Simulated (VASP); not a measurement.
# KNbO3 (Cm) in VASP: a series of runs

Runs on KNbO3. Level: PBE. Tasks: single point.

All numbers are computed with VASP 6.6.1; they aren't measurements. Logs are shortened: lines on timing, memory, paths and dates and some standing lists are left out, and cuts for length are marked.

## Step 1: The cell of the first run

The structure is monoclinic, space group Cm (No. 8). Conventional cell: a = 5.623 Å, b = 5.679 Å, c = 4.063 Å, α = 90.00°, β = 90.81°, γ = 90.00°. Within 3.7 Å of K (site symmetry m) lie 12 O at 2.77 to 2.93 Å and 8 Nb at 3.40 to 3.54 Å. Nb (site symmetry m) has 6 O at 1.85 to 2.21 Å within 2.5 Å. O (site symmetry m) has 2 Nb at 1.85 to 2.21 Å within 2.5 Å. O (site symmetry 1) has 2 Nb at 2.00 to 2.01 Å and 4 K at 2.77 to 2.93 Å and 8 O at 2.81 to 2.88 Å within 3.0 Å.

## Step 2: Single point, PBE

INCAR

```
  ALGO = Normal
  EDIFF = 1E-6
  ENCUT = 600
  GGA = PE
  GGA_COMPAT = False
  ISIF = 2
  ISMEAR = -1
  LASPH = True
  LCHARG = False
  LREAL = False
  LWAVE = False
  NBANDS = 28
  NELM = 120
  PREC = Accurate
  SIGMA = 0.02
```

KPOINTS

```
k-points
0
Gamma
  6 6 6
```

POSCAR

```
KNbO3
1.0
    3.9960000000     -0.0199800000     -0.0199800000
   -0.0199800000      3.9960000000     -0.0199800000
   -0.0203150000     -0.0203150000      4.0630000000
K Nb O
1 1 3
Direct
    0.0000000000      0.0000000000      0.0180000000
    0.5000000000      0.5000000000      0.5000000000
    0.5000000000      0.5000000000      0.0440000000
    0.5000000000      0.0000000000      0.5400000000
    0.0000000000      0.5000000000      0.5400000000
```

Potentials or basis: VASP PAW PBE potentials, release 64 (K_sv, Nb_sv, O).

Launch:

```bash
$ cat potpaw_PBE.64/K_sv/POTCAR potpaw_PBE.64/Nb_sv/POTCAR potpaw_PBE.64/O/POTCAR > POTCAR
$ mpirun -np 1 vasp_std > vasp.out
```

OUTCAR:

```text
EDIFF = 1E-6
   ENCUT = 600
   GGA = PE
   ISIF = 2
   ISMEAR = -1
   LASPH = True
   LREAL = False
   NELM = 120
   PREC = Accurate

 ion  position               nearest neighbor table
   1  0.000  0.000  0.018-   5 2.77   4 2.77   4 2.80   5 2.80   3 2.81   3 2.82   3 2.84   3 2.84
                             2 3.40
   2  0.500  0.500  0.500-   3 1.85   4 2.00   5 2.00   4 2.01   5 2.01   3 2.21   1 3.40
   3  0.500  0.500  0.044-   2 1.85   2 2.21   1 2.81   1 2.82   1 2.84   1 2.84
   4  0.500  0.000  0.540-   2 2.00   2 2.01   1 2.77   1 2.80
   5  0.000  0.500  0.540-   2 2.00   2 2.01   1 2.77   1 2.80

  LATTYP: Found a base centered monoclinic cell.
 ALAT       =     5.6230833964
 B/A-ratio  =     1.0100247465
 C/A-ratio  =     1.2254090454
 COS(beta)  =    -0.8076944464

  Lattice vectors:

 A1 = (  -3.9960000000,   0.0199800000,   0.0199800000)
 A2 = (   0.0199800000,  -3.9960000000,   0.0199800000)
 A3 = (   3.9557050000,   3.9557050000,   4.0230400000)

Analysis of symmetry for initial positions (statically):
=====================================================================
 Subroutine PRICEL returns:
 Original cell was already a primitive cell.

 Routine SETGRP: Setting up the symmetry group for a
 base centered monoclinic supercell.

 Subroutine GETGRP returns: Found  2 space group operations
 (whereof  2 operations were pure point group operations)
 out of a pool of  4 trial point group operations.

The static configuration has the point symmetry C_1h.

Analysis of symmetry for dynamics (positions and initial velocities):
=====================================================================
 Subroutine PRICEL returns:
 Original cell was already a primitive cell.

 Routine SETGRP: Setting up the symmetry group for a
 base centered monoclinic supercell.

 Subroutine GETGRP returns: Found  2 space group operations
 (whereof  2 operations were pure point group operations)
 out of a pool of  4 trial point group operations.

The dynamic configuration has the point symmetry C_1h.

 Subroutine INISYM returns: Found  2 space group operations
 (whereof  2 operations are pure point group operations),
 and found     1 'primitive' translations

----------------------------------------------------------------------------------------

                                     Primitive cell

  volume of cell :      64.8732

  direct lattice vectors                    reciprocal lattice vectors
     3.996000000 -0.019980000 -0.019980000     0.250262826  0.001257602  0.001257602
    -0.019980000  3.996000000 -0.019980000     0.001257602  0.250262826  0.001257602
    -0.020315000 -0.020315000  4.063000000     0.001236864  0.001236864  0.246135923

  length of vectors
     3.996099899  3.996099899  4.063101574     0.250269146  0.250269146  0.246142138

  position of ions in fractional coordinates (direct lattice)
     0.000000000  0.000000000  0.018000000
     0.500000000  0.500000000  0.500000000
     0.500000000  0.500000000  0.044000000
     0.500000000  0.000000000  0.540000000
     0.000000000  0.500000000  0.540000000

  ion indices of the primitive-cell ions
   primitive index   ion index
                 1           1
                 2           2
                 3           3
                 4           4
                 5           5

----------------------------------------------------------------------------------------

 KPOINTS: k-points

Automatic generation of k-mesh.
 Grid dimensions read from file:
 generate k-points for:    6    6    6

 Generating k-lattice:

  Cartesian coordinates                     Fractional coordinates (reciprocal lattice)
     0.041710471  0.000209600  0.000209600     0.166666667  0.000000000  0.000000000
     0.000209600  0.041710471  0.000209600     0.000000000  0.166666667  0.000000000
     0.000206144  0.000206144  0.041022654    -0.000000000 -0.000000000  0.166666667

  Length of vectors
     0.041711524  0.041711524  0.041023690

  Shift w.r.t. Gamma in fractional coordinates (k-lattice)
     0.000000000  0.000000000  0.000000000

 Subroutine IBZKPT returns following result:
 ===========================================

 Found     68 irreducible k-points:

 Following reciprocal coordinates:
            Coordinates               Weight
  0.000000  0.000000  0.000000      1.000000
  0.166667 -0.000000 -0.000000      4.000000
  0.333333 -0.000000 -0.000000      4.000000
  0.500000 -0.000000  0.000000      2.000000
  0.166667  0.166667 -0.000000      2.000000
  0.333333  0.166667 -0.000000      4.000000
[... 16 lines left out ...]
 -0.333333  0.166667  0.166667      4.000000
 -0.166667  0.166667  0.166667      4.000000
 [... further k-points ...]
   k-points           NKPTS =     68   k-points in BZ     NKDIM =     68   number of bands    NBANDS=     28
   number of dos      NEDOS =    301   number of ions     NIONS =      5
   total plane-waves  NPLWV =  32768
   dimension x,y,z NGX =    32 NGY =   32 NGZ =   32
   dimension x,y,z NGXF=    64 NGYF=   64 NGZF=   64
   ions per type =               1   1   3
   NGX,Y,Z   is equivalent  to a cutoff of  13.31, 13.31, 13.09 a.u.
   NGXF,Y,Z  is equivalent  to a cutoff of  26.63, 26.63, 26.19 a.u.
 SYSTEM =  unknown system
   PREC   = accura    normal or accurate (medium, high low for compatibility)
   ISTART =      0    job   : 0-new  1-cont  2-samecut
   ICHARG =      2    charge: 1-file 2-atom 10-const
   ISPIN  =      1    spin polarized calculation?
   LNONCOLLINEAR =      F non collinear calculations
   LSORBIT =      F    spin-orbit coupling
   LASPH  =      T    aspherical Exc in radial PAW
   ENCUT  =  600.0 eV  44.10 Ry    6.64 a.u.   7.98  7.98  8.12*2*pi/ulx,y,z
   NELM   =    120;   NELMIN=  2; NELMDL= -5     # of ELM steps
   EDIFF  = 0.1E-05   stopping-criterion for ELM
   LREAL  =      F    real-space projection
   EDIFFG = 0.1E-04   stopping-criterion for IOM
   NSW    =      0    number of steps for IOM
   IBRION =     -1    ionic relax: 0-MD 1-quasi-New 2-CG
   NFREE  =      0    steps in history (QN), initial steepest desc. (CG)
   ISIF   =      2    stress and relaxation
   ISYM   =      2    0-nonsym 1-usesym 2-fastsym
   POTIM  = 0.5000    time-step for ionic-motion
   TEBEG  =    0.0;   TEEND  =   0.0 temperature during run
   PSTRESS=    0.0 pullay stress
   NELECT =      40.0000    total number of electrons
   NUPDOWN=      -1.0000    fix difference up-down
   EMIN   =  10.00;   EMAX   =-10.00  energy-range for DOS
   EFERMI =   0.00;   METHOD = LEGACY
   ISMEAR =    -1;   SIGMA  =   0.02  broadening in eV -4-tet -1-fermi 0-gaus
   EFERMI_NEDOS =   21; number of points for ismear=-14 and -15
   IALGO  =     38    algorithm
   IMIX   =      4    mixing-type and parameters
     AMIX     =   0.40;   BMIX     =  1.00
     AMIX_MAG =   1.60;   BMIX_MAG =  1.00
  volume/ion in A,a.u.               =      12.97        87.56
  Fermi-wavevector in a.u.,A,eV,Ry     =   1.393391  2.633128 26.416250  1.941540
  Thomas-Fermi vector in A             =   2.517042
   LORBIT       =      0    0 simple, 1 ext, 2 COOP (PROOUT), +10 PAW based schemes
   GGA     = PE    functional components
   LHFCALC =     F    Hartree Fock is set to
   AEXX    =    0.0000 exact exchange contribution
   IVDW    =     0    specifies the selected vdW correction
   LEPSILON=     F    determine dielectric tensor
   LRPA    =     F    only Hartree local field effects (RPA)
 non-spin polarized calculation
  energy-cutoff  :      600.00
  volume of cell :       64.87
 maximum number of plane-waves:      2212
   NGX = 15   NGY = 15   NGZ = 17

 number of electron      39.9999992 magnetization

 Free energy of the ion-electron system (eV)
  ---------------------------------------------------
  ext. energy  EPLUGINS =         0.00000000
  ---------------------------------------------------
  free energy    TOTEN  =       -38.86367766 eV

  energy without entropy =      -38.86367766  energy(sigma->0) =      -38.86367766

 E-fermi :   3.8290     XC(G=0): -10.7166

 val. band max:        3.2933177234   @ k =   0.5000   0.5000   0.5000
 cond. band min:       4.8632366016   @ k =   0.0000   0.0000   0.0000
 fundamental gap:      1.5699188782
 Fermi energy:         3.8290402046

 k-point     1 :       0.0000    0.0000    0.0000
  band No.  band energies     occupation
      1     -51.6251      2.00000
      2     -27.8051      2.00000
      3     -27.6765      2.00000
      4     -27.6702      2.00000
      5     -24.1608      2.00000
      6     -13.9303      2.00000
[... 20 lines left out ...]
     27      11.1971      0.00000
     28      11.3205      0.00000

 k-point     2 :       0.1667   -0.0000   -0.0000
  band No.  band energies     occupation
      1     -51.6245      2.00000
      2     -27.8040      2.00000
      3     -27.7089      2.00000
      4     -27.6720      2.00000
      5     -24.1540      2.00000
      6     -13.8859      2.00000
[... 20 lines left out ...]
     27      11.5602      0.00000
     28      11.6576      0.00000

 k-point     3 :       0.3333   -0.0000   -0.0000
  band No.  band energies     occupation
      1     -51.6233      2.00000
      2     -27.8018      2.00000
      3     -27.7776      2.00000
      4     -27.6698      2.00000
      5     -24.1406      2.00000
      6     -13.8861      2.00000
[... 20 lines left out ...]
     27      12.3307      0.00000
     28      12.6238      0.00000

 k-point     4 :       0.5000   -0.0000    0.0000
  band No.  band energies     occupation
      1     -51.6227      2.00000
      2     -27.8124      2.00000
      3     -27.7997      2.00000
      4     -27.6687      2.00000
      5     -24.1339      2.00000
      6     -13.9018      2.00000
[... 578 lines left out ...]
     27      13.1710      0.00000
     28      13.2873      0.00000

 k-point    23 :      -0.3333    0.1667    0.1667
  band No.  band energies     occupation
      1     -51.6222      2.00000
      2     -27.8289      2.00000
      3     -27.7746      2.00000
      4     -27.7034      2.00000
      5     -24.1341      2.00000
      6     -13.6101      2.00000
[... 20 lines left out ...]
     27      12.7939      0.00000
     28      12.9845      0.00000

 k-point    24 :      -0.1667    0.1667    0.1667
  band No.  band energies     occupation
      1     -51.6234      2.00000
      2     -27.8316      2.00000
      3     -27.7083      2.00000
      4     -27.7039      2.00000
      5     -24.1440      2.00000
      6     -13.6764      2.00000
[... 20 lines left out ...]
     27      12.1508      0.00000
     28      12.2479      0.00000

 [... further k-points ...]

------------------------ aborting loop because EDIFF is reached ----------------------------------------

  FORCE on cell =-STRESS in cart. coord.  units (eV):
  Direction    XX          YY          ZZ          XY          YZ          ZX
  --------------------------------------------------------------------------------------
  -------------------------------------------------------------------------------------
  Total        0.8677022      0.8677022      1.9761832      0.3834707      0.3585940      0.3585940
  in kB       21.4297041     21.4297041     48.8059404      9.4706038      8.8562230      8.8562231
  external PRESSURE =      30.5551162 kB  Pullay stress =       0.0000000 kB

 VOLUME and BASIS-vectors are now :
 -----------------------------------------------------------------------------
  energy-cutoff  :      600.00
  volume of cell :       64.87
      direct lattice vectors                 reciprocal lattice vectors
     3.996000000 -0.019980000 -0.019980000     0.250262826  0.001257602  0.001257602
    -0.019980000  3.996000000 -0.019980000     0.001257602  0.250262826  0.001257602
    -0.020315000 -0.020315000  4.063000000     0.001236864  0.001236864  0.246135923

 POSITION                                       TOTAL-FORCE (eV/Angst)
 -----------------------------------------------------------------------------------
     -0.00037     -0.00037      0.07313         0.001049      0.001049     -0.018268
      1.97785      1.97785      2.01152         0.016034      0.016034      0.183951
      1.98712      1.98712      0.15879        -0.017205     -0.017205     -0.125535
      1.98703     -0.02096      2.18403        -0.010180      0.010302     -0.020074
     -0.02096      1.98703      2.18403         0.010302     -0.010180     -0.020074
 -----------------------------------------------------------------------------------
    total drift:                                0.000100      0.000100      0.000179

  FREE ENERGIE OF THE ION-ELECTRON SYSTEM (eV)
  ---------------------------------------------------
  free  energy   TOTEN  =       -38.8636776648 eV

  energy  without entropy=      -38.8636776648  energy(sigma->0) =      -38.86367766
```

Run time: 3.1 min. Hardware: 1 thread of Intel Xeon 8259CL, shared host; peak memory 0.28 GiB.

Results:

| Quantity | Value |
| --- | --- |
| Free energy | -38.8637 eV |
| Pressure | 3.1 GPa |
| Largest force | 0.185 eV/Å |
| Band gap on the k mesh | 1.57 eV (least direct gap 2.39 eV) |

Forces on the atoms (eV/Å):
```
K    0.001  0.001 -0.018
Nb   0.016  0.016  0.184
O   -0.017 -0.017 -0.126
O   -0.010  0.010 -0.020
O    0.010 -0.010 -0.020
```

Stress tensor (GPa, compression positive):
```
2.14 0.95 0.89
0.95 2.14 0.89
0.89 0.89 4.88
```

Levels at points of the mesh, in eV from the valence-band top:
| k point | band 17 | band 18 | band 19 | band 20 | band 21 | band 22 | band 23 | band 24 |
| --- | --- | --- | --- | --- | --- | --- | --- | --- |
| (0.00, 0.00, 0.00) | -1.17 | -1.07 | -0.89 | -0.82 | 1.57 | 2.22 | 2.24 | 5.45 |
| (0.50, 0.00, 0.00) | -2.10 | -1.60 | -1.54 | -1.18 | 2.32 | 4.12 | 4.25 | 5.51 |
| (0.50, 0.50, 0.00) | -1.66 | -1.61 | -1.59 | -0.03 | 4.25 | 4.28 | 5.18 | 6.21 |
| (0.00, 0.00, 0.50) | -2.03 | -1.58 | -0.88 | -0.81 | 1.68 | 4.22 | 4.24 | 5.47 |
| (0.50, 0.00, 0.50) | -1.48 | -1.46 | -1.45 | -0.25 | 4.15 | 4.26 | 5.12 | 6.71 |
| (0.50, 0.50, 0.50) | -3.88 | -0.22 | -0.21 | 0.00 | 5.20 | 5.24 | 5.25 | 8.54 |

Caveat: the cell stands under pressure. A k mesh can miss the band edges.

[end of part 1 of 3]
